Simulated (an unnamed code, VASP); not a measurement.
# Si4C in VASP and in the unnamed code

INCAR

```
SYSTEM = Si4C
PREC = Accurate
ENCUT = 520
EDIFF = 1E-7
ISMEAR = 0
SIGMA = 0.1
LREAL = .False.
LASPH = .True.
NELM = 60
ALGO = Normal
ISIF = 2
LWAVE = .False.
LCHARG = .True.
GGA = PE
LELF = .True.
LVHAR = .True.
NBANDS = 18
```

Contents of KPOINTS:

```
Automatic mesh
0
Gamma
  6 6 6
  0 0 0
```

Contents of POSCAR:

```
Si4C
1.0
    4.7984362600      0.0000000000      0.0000000000
   -2.3992181300      4.1555677000      0.0000000000
    0.0000000000      0.0000000000      3.7371093600
Si C
4 1
Direct
    0.0000000000      0.0000000000      0.0000000000
    0.6479349300      0.0000000000      0.0000000000
    0.0000000000      0.6479349300      0.0000000000
    0.3520650700      0.3520650700      0.0000000000
    0.0000000000      0.0000000000      0.5000000000
```

Input for the unnamed code:

```yaml
crystal:
  lattice:
    - [4.79843626, 0.0, 0.0]
    - [-2.39921813, 4.1555677, 0.0]
    - [0.0, 0.0, 3.73710936]
  atoms:
    - { symbol: Si, position: [0.0, 0.0, 0.0] }
    - { symbol: Si, position: [0.64793493, 0.0, 0.0] }
    - { symbol: Si, position: [0.0, 0.64793493, 0.0] }
    - { symbol: Si, position: [0.35206507, 0.35206507, 0.0] }
    - { symbol: C, position: [0.0, 0.0, 0.5] }
basis:
  ecutwfc: 420
kpoints:
  mp_grid: { grid: [6, 6, 6] }
hamiltonian:
  xc: pbe
scf:
  occupations: { method: gaussian, width: 0.1 }
  lower_state_search: "off"
output:
  forces: true
  stress: true
  eigenvalues: true
```

Alike in both runs: task single point; functional PBE; k mesh 6 × 6 × 6; occupations gaussian, width 0.1 eV; no spin polarisation.

|  | VASP | unnamed code |
| --- | --- | --- |
| version | VASP 6.6.1 | unnamed code |
| potentials or method | VASP PAW PBE potentials, release 64 (Si, C) | scalar-relativistic, plane waves, PAW |
| plane-wave cutoff (eV) | 520 | 420 |
| valence electrons in the cell | 20 | 20 |

```tsv
	VASP	unnamed code	unnamed code less VASP
gap on the k mesh at the Fermi level (eV)	none	none	-
rms of the force components (eV/Å)	9.955	10.027	+0.0725
```

Atom by atom the forces differ by 0.072 eV/Å (rms over components). A gap of «none» marks a metal or a gap that the smearing closes.

How long it took:

- unnamed code: 4.1 s of wall time on 1 thread of an AMD EPYC (Zen 3), started by `dft run input.yaml --threads 1 --pin off --max-ram 2560MiB --backend cpu --events-out ev --progress --plain --runs-dir out`.

Each time is that of a single run on a shared host, so it is rough. A time includes anything else that the run computed. The unnamed code was a development build.
